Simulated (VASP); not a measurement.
## HfO3 (ReO3 type): single point with PBE

The system is HfO3 (ReO3 type).

```
CELL_PARAMETERS angstrom
4.08143 0.00000 0.00000
0.00000 4.08143 0.00000
0.00000 0.00000 4.08143
ATOMIC_POSITIONS crystal
Hf 0.00000 0.00000 0.00000
O 0.50000 0.00000 0.00000
O 0.00000 0.50000 0.00000
O 0.00000 0.00000 0.50000
```

* Program: VASP 6.6.1
* Task: single point
* Functional: PBE
* Potentials or basis: VASP PAW PBE potentials, release 64 (Hf_pv, O)
* Cutoff: 520 eV
* k mesh: 26 × 26 × 26
* Occupations: fermi-dirac, width 0.0612256 eV
* Spin: no spin polarisation

```yaml
Pressure: 4.0 GPa
Band_gap_on_the_k_mesh: zero (bands 14 and 15 overlap by 0.72 eV)
```

Levels at points of the mesh, in eV from the Fermi level:
| k point | band 10 | band 11 | band 12 | band 13 | band 14 | band 15 | band 16 | band 17 | band 18 | band 19 |
| --- | --- | --- | --- | --- | --- | --- | --- | --- | --- | --- |
| (0.00, 0.00, 0.00) | -0.30 | -0.30 | -0.30 | 0.02 | 0.02 | 0.02 | 5.57 | 5.57 | 5.57 | 7.03 |
| (0.50, 0.00, 0.00) | -1.18 | -1.01 | -1.01 | -0.49 | -0.06 | -0.06 | 5.65 | 7.57 | 7.57 | 9.59 |
| (0.50, 0.50, 0.00) | -1.29 | -1.29 | -0.80 | -0.80 | -0.54 | 0.51 | 7.65 | 7.65 | 8.95 | 10.50 |
| (0.50, 0.50, 0.50) | -2.80 | -2.80 | -2.80 | 0.51 | 0.51 | 0.51 | 9.11 | 9.11 | 9.11 | 9.92 |

Wall time 8.3 min on 1 thread of Intel(R) Xeon(R) Processor (Emerald Rapids), on a shared host, peak memory 0.75 GiB.

Caveat: the cell stands under pressure; spin-orbit coupling is left out, which moves the levels of the heavy elements.
